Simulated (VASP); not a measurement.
# Na2S (Fm-3m) in VASP: single point with PBEsol

Aim: the single point of Na2S with PBEsol.

Program: VASP 6.6.1. These are calculated values, not measurements. Logs are shortened: lines on timing, memory, paths and dates and some standing lists are left out, and cuts for length are marked.

### 1 The cell of the first run

The structure is cubic, space group Fm-3m (No. 225). The conventional cell has a = 6.526 Å, b = 6.526 Å, c = 6.526 Å, α = 90.00°, β = 90.00°, γ = 90.00°. Na (site symmetry -43m) has 4 S at 2.83 Å and 6 Na at 3.26 Å within 3.7 Å. S (site symmetry m-3m) has 8 Na at 2.83 Å within 3.7 Å.

### 2 Single point, PBEsol

File INCAR:

```
SYSTEM = Na2S
  ALGO = Normal
  EDIFF = 1E-6
  ENCUT = 500
  GGA = PS
  GGA_COMPAT = .FALSE.
  ISIF = 2
  ISMEAR = 0
  LASPH = .TRUE.
  LCHARG = .FALSE.
  LREAL = .FALSE.
  LWAVE = .FALSE.
  NBANDS = 17
  NELM = 120
  PREC = Accurate
  SIGMA = 0.1
```

File KPOINTS:

```
k-points
0
G
  6 6 6
  0 0 0
```

File POSCAR:

```
Na2S
1.0
    0.0000000000      3.2630000000      3.2630000000
    3.2630000000      0.0000000000      3.2630000000
    3.2630000000      3.2630000000      0.0000000000
Na S
2 1
Direct
    0.2500000000      0.2500000000      0.2500000000
    0.7500000000      0.7500000000      0.7500000000
    0.0000000000      0.0000000000      0.0000000000
```

Potentials or basis: VASP PAW PBE potentials, release 64 (Na_pv, S).

Run with:

```console
$ cat potpaw_PBE.64/Na_pv/POTCAR potpaw_PBE.64/S/POTCAR > POTCAR
$ mpirun -np 1 vasp_std > vasp.out
```

OUTCAR:

```text
SYSTEM = Na2S
   EDIFF = 1E-6
   ENCUT = 500
   GGA = PS
   ISIF = 2
   ISMEAR = 0
   LASPH = .TRUE.
   LREAL = .FALSE.
   NELM = 120
   PREC = Accurate

 ion  position               nearest neighbor table
   1  0.250  0.250  0.250-
   2  0.750  0.750  0.750-
   3  0.000  0.000  0.000-

  LATTYP: Found a face centered cubic cell.
 ALAT       =     6.5260000000

  Lattice vectors:

 A1 = (   0.0000000000,   3.2630000000,   3.2630000000)
 A2 = (   3.2630000000,   0.0000000000,   3.2630000000)
 A3 = (   3.2630000000,   3.2630000000,   0.0000000000)

Analysis of symmetry for initial positions (statically):
=====================================================================
 Subroutine PRICEL returns:
 Original cell was already a primitive cell.

 Routine SETGRP: Setting up the symmetry group for a
 face centered cubic supercell.

 Subroutine GETGRP returns: Found 48 space group operations
 (whereof 48 operations were pure point group operations)
 out of a pool of 48 trial point group operations.

The static configuration has the point symmetry O_h .

Analysis of symmetry for dynamics (positions and initial velocities):
=====================================================================
 Subroutine PRICEL returns:
 Original cell was already a primitive cell.

 Routine SETGRP: Setting up the symmetry group for a
 face centered cubic supercell.

 Subroutine GETGRP returns: Found 48 space group operations
 (whereof 48 operations were pure point group operations)
 out of a pool of 48 trial point group operations.

The dynamic configuration has the point symmetry O_h .

 Subroutine INISYM returns: Found 48 space group operations
 (whereof 48 operations are pure point group operations),
 and found     1 'primitive' translations

----------------------------------------------------------------------------------------

                                     Primitive cell

  volume of cell :      69.4834

  direct lattice vectors                    reciprocal lattice vectors
     0.000000000  3.263000000  3.263000000    -0.153233221  0.153233221  0.153233221
     3.263000000  0.000000000  3.263000000     0.153233221 -0.153233221  0.153233221
     3.263000000  3.263000000  0.000000000     0.153233221  0.153233221 -0.153233221

  length of vectors
     4.614578854  4.614578854  4.614578854     0.265407724  0.265407724  0.265407724

  position of ions in fractional coordinates (direct lattice)
     0.250000000  0.250000000  0.250000000
     0.750000000  0.750000000  0.750000000
     0.000000000  0.000000000  0.000000000

  ion indices of the primitive-cell ions
   primitive index   ion index
                 1           1
                 2           2
                 3           3

----------------------------------------------------------------------------------------

 KPOINTS: k-points

Automatic generation of k-mesh.
 Grid dimensions read from file:
 generate k-points for:    6    6    6

 Generating k-lattice:

  Cartesian coordinates                     Fractional coordinates (reciprocal lattice)
    -0.025538870  0.025538870  0.025538870     0.166666667  0.000000000  0.000000000
     0.025538870 -0.025538870  0.025538870     0.000000000  0.166666667  0.000000000
     0.025538870  0.025538870 -0.025538870     0.000000000  0.000000000  0.166666667

  Length of vectors
     0.044234621  0.044234621  0.044234621

  Shift w.r.t. Gamma in fractional coordinates (k-lattice)
     0.000000000  0.000000000  0.000000000

 Subroutine IBZKPT returns following result:
 ===========================================

 Found     16 irreducible k-points:

 Following reciprocal coordinates:
            Coordinates               Weight
  0.000000  0.000000  0.000000      1.000000
  0.166667  0.000000  0.000000      8.000000
  0.333333  0.000000  0.000000      8.000000
  0.500000  0.000000  0.000000      4.000000
  0.166667  0.166667  0.000000      6.000000
  0.333333  0.166667  0.000000     24.000000
[... 8 lines left out ...]
 -0.333333  0.333333  0.166667     24.000000
 -0.333333  0.500000  0.166667     12.000000
   k-points           NKPTS =     16   k-points in BZ     NKDIM =     16   number of bands    NBANDS=     17
   number of dos      NEDOS =    301   number of ions     NIONS =      3
   total plane-waves  NPLWV =  46656
   dimension x,y,z NGX =    36 NGY =   36 NGZ =   36
   dimension x,y,z NGXF=    72 NGYF=   72 NGZF=   72
   ions per type =               2   1
   NGX,Y,Z   is equivalent  to a cutoff of  12.97, 12.97, 12.97 a.u.
   NGXF,Y,Z  is equivalent  to a cutoff of  25.94, 25.94, 25.94 a.u.
 SYSTEM =  Na2S
   PREC   = accura    normal or accurate (medium, high low for compatibility)
   ISTART =      0    job   : 0-new  1-cont  2-samecut
   ICHARG =      2    charge: 1-file 2-atom 10-const
   ISPIN  =      1    spin polarized calculation?
   LNONCOLLINEAR =      F non collinear calculations
   LSORBIT =      F    spin-orbit coupling
   LASPH  =      T    aspherical Exc in radial PAW
   ENCUT  =  500.0 eV  36.75 Ry    6.06 a.u.   8.41  8.41  8.41*2*pi/ulx,y,z
   NELM   =    120;   NELMIN=  2; NELMDL= -5     # of ELM steps
   EDIFF  = 0.1E-05   stopping-criterion for ELM
   LREAL  =      F    real-space projection
   EDIFFG = 0.1E-04   stopping-criterion for IOM
   NSW    =      0    number of steps for IOM
   IBRION =     -1    ionic relax: 0-MD 1-quasi-New 2-CG
   NFREE  =      0    steps in history (QN), initial steepest desc. (CG)
   ISIF   =      2    stress and relaxation
   ISYM   =      2    0-nonsym 1-usesym 2-fastsym
   POTIM  = 0.5000    time-step for ionic-motion
   TEBEG  =    0.0;   TEEND  =   0.0 temperature during run
   PSTRESS=    0.0 pullay stress
   NELECT =      20.0000    total number of electrons
   NUPDOWN=      -1.0000    fix difference up-down
   EMIN   =  10.00;   EMAX   =-10.00  energy-range for DOS
   EFERMI =   0.00;   METHOD = LEGACY
   ISMEAR =     0;   SIGMA  =   0.10  broadening in eV -4-tet -1-fermi 0-gaus
   EFERMI_NEDOS =   21; number of points for ismear=-14 and -15
   IALGO  =     38    algorithm
   IMIX   =      4    mixing-type and parameters
     AMIX     =   0.40;   BMIX     =  1.00
     AMIX_MAG =   1.60;   BMIX_MAG =  1.00
  volume/ion in A,a.u.               =      23.16       156.30
  Fermi-wavevector in a.u.,A,eV,Ry     =   1.080914  2.042631 15.896704  1.168375
  Thomas-Fermi vector in A             =   2.216917
   LORBIT       =      0    0 simple, 1 ext, 2 COOP (PROOUT), +10 PAW based schemes
   GGA     = PS    functional components
   LHFCALC =     F    Hartree Fock is set to
   AEXX    =    0.0000 exact exchange contribution
   IVDW    =     0    specifies the selected vdW correction
   LEPSILON=     F    determine dielectric tensor
   LRPA    =     F    only Hartree local field effects (RPA)
 non-spin polarized calculation
 Gauss-broadening in eV      SIGMA  =   0.10
  energy-cutoff  :      500.00
  volume of cell :       69.48
 maximum number of plane-waves:      1807
 NGX is ok and might be reduce to    36

 number of electron      19.9999985 magnetization

 Free energy of the ion-electron system (eV)
  ---------------------------------------------------
  ext. energy  EPLUGINS =         0.00000000
  ---------------------------------------------------
  free energy    TOTEN  =       -10.37447153 eV

  energy without entropy =      -10.37447153  energy(sigma->0) =      -10.37447153

 E-fermi :   0.5832     XC(G=0):  -7.9795

 val. band max:        0.1409306450   @ k =   0.0000   0.0000   0.0000
 cond. band min:       2.5288088608   @ k =   0.0000   0.0000   0.0000
 fundamental gap:      2.3878782158
 Fermi energy:         0.5831681711

 k-point     1 :       0.0000    0.0000    0.0000
  band No.  band energies     occupation
      1     -21.9107      2.00000
      2     -21.9107      2.00000
      3     -21.9106      2.00000
      4     -21.8544      2.00000
      5     -21.8544      2.00000
      6     -21.8544      2.00000
[... 9 lines left out ...]
     16       9.4548      0.00000
     17      11.2706      0.00000

 k-point     2 :       0.1667    0.0000    0.0000
  band No.  band energies     occupation
      1     -21.9082      2.00000
      2     -21.9071      2.00000
      3     -21.9071      2.00000
      4     -21.8601      2.00000
      5     -21.8584      2.00000
      6     -21.8584      2.00000
[... 9 lines left out ...]
     16       8.9881      0.00000
     17      10.6272      0.00000

 k-point     3 :       0.3333    0.0000    0.0000
  band No.  band energies     occupation
      1     -21.9012      2.00000
      2     -21.8973      2.00000
      3     -21.8973      2.00000
      4     -21.8738      2.00000
      5     -21.8691      2.00000
      6     -21.8691      2.00000
[... 9 lines left out ...]
     16       9.8615      0.00000
     17      10.4723      0.00000

 k-point     4 :       0.5000    0.0000    0.0000
  band No.  band energies     occupation
      1     -21.8920      2.00000
      2     -21.8864      2.00000
      3     -21.8843      2.00000
      4     -21.8843      2.00000
      5     -21.8826      2.00000
      6     -21.8826      2.00000
[... 9 lines left out ...]
     16      11.5452      0.00000
     17      11.5452      0.00000
[... 183 lines left out ...]
      1     -21.9237      2.00000
      2     -21.9137      2.00000
      3     -21.9010      2.00000
      4     -21.8682      2.00000
      5     -21.8597      2.00000
      6     -21.8469      2.00000
[... 9 lines left out ...]
     16      11.1726      0.00000
     17      12.1958      0.00000

 k-point    15 :      -0.3333    0.3333    0.1667
  band No.  band energies     occupation
      1     -21.9268      2.00000
      2     -21.9216      2.00000
      3     -21.8849      2.00000
      4     -21.8848      2.00000
      5     -21.8492      2.00000
      6     -21.8484      2.00000
[... 9 lines left out ...]
     16      10.6804      0.00000
     17      12.1664      0.00000

 k-point    16 :      -0.3333    0.5000    0.1667
  band No.  band energies     occupation
      1     -21.9350      2.00000
      2     -21.9257      2.00000
      3     -21.9036      2.00000
      4     -21.8658      2.00000
      5     -21.8451      2.00000
      6     -21.8416      2.00000
[... 9 lines left out ...]
     16      11.2631      0.00000
     17      12.0658      0.00000

------------------------ aborting loop because EDIFF is reached ----------------------------------------

  FORCE on cell =-STRESS in cart. coord.  units (eV):
  Direction    XX          YY          ZZ          XY          YZ          ZX
  --------------------------------------------------------------------------------------
  -------------------------------------------------------------------------------------
  Total       -0.1190127     -0.1190127     -0.1190127      0.0000000      0.0000000     -0.0000000
  in kB       -2.7442442     -2.7442442     -2.7442442      0.0000000      0.0000000     -0.0000000
  external PRESSURE =      -2.7442442 kB  Pullay stress =       0.0000000 kB

 VOLUME and BASIS-vectors are now :
 -----------------------------------------------------------------------------
  energy-cutoff  :      500.00
  volume of cell :       69.48
      direct lattice vectors                 reciprocal lattice vectors
     0.000000000  3.263000000  3.263000000    -0.153233221  0.153233221  0.153233221
     3.263000000  0.000000000  3.263000000     0.153233221 -0.153233221  0.153233221
     3.263000000  3.263000000  0.000000000     0.153233221  0.153233221 -0.153233221

 POSITION                                       TOTAL-FORCE (eV/Angst)
 -----------------------------------------------------------------------------------
      1.63150      1.63150      1.63150        -0.000000      0.000000     -0.000000
      4.89450      4.89450      4.89450         0.000000     -0.000000      0.000000
      0.00000      0.00000      0.00000         0.000000     -0.000000      0.000000
 -----------------------------------------------------------------------------------
    total drift:                                0.000000      0.000000      0.000000

  FREE ENERGIE OF THE ION-ELECTRON SYSTEM (eV)
  ---------------------------------------------------
  free  energy   TOTEN  =       -10.3744715343 eV

  energy  without entropy=      -10.3744715343  energy(sigma->0) =      -10.37447153
```

Wall time 22 s (1 thread of AMD EPYC 7R13 (Zen 3), shared host); peak memory 0.16 GiB.

What came out:

| Property | Result |
| --- | --- |
| Free energy | -10.3745 eV |
| Pressure | -0.3 GPa |
| Band gap on the k mesh | 2.39 eV |

Levels at points of the mesh, in eV from the valence-band top:
| k point | band 8 | band 9 | band 10 | band 11 | band 12 | band 13 |
| --- | --- | --- | --- | --- | --- | --- |
| (0.00, 0.00, 0.00) | 0.00 | 0.00 | 0.00 | 2.39 | 7.69 | 7.69 |
| (0.50, 0.00, 0.00) | -1.69 | -0.13 | -0.13 | 4.74 | 6.34 | 7.07 |
| (0.50, 0.50, 0.00) | -1.50 | -0.47 | -0.47 | 3.70 | 5.97 | 8.45 |

Caveat: the PAW data sets were made with another functional, which shifts forces and pressure a little.
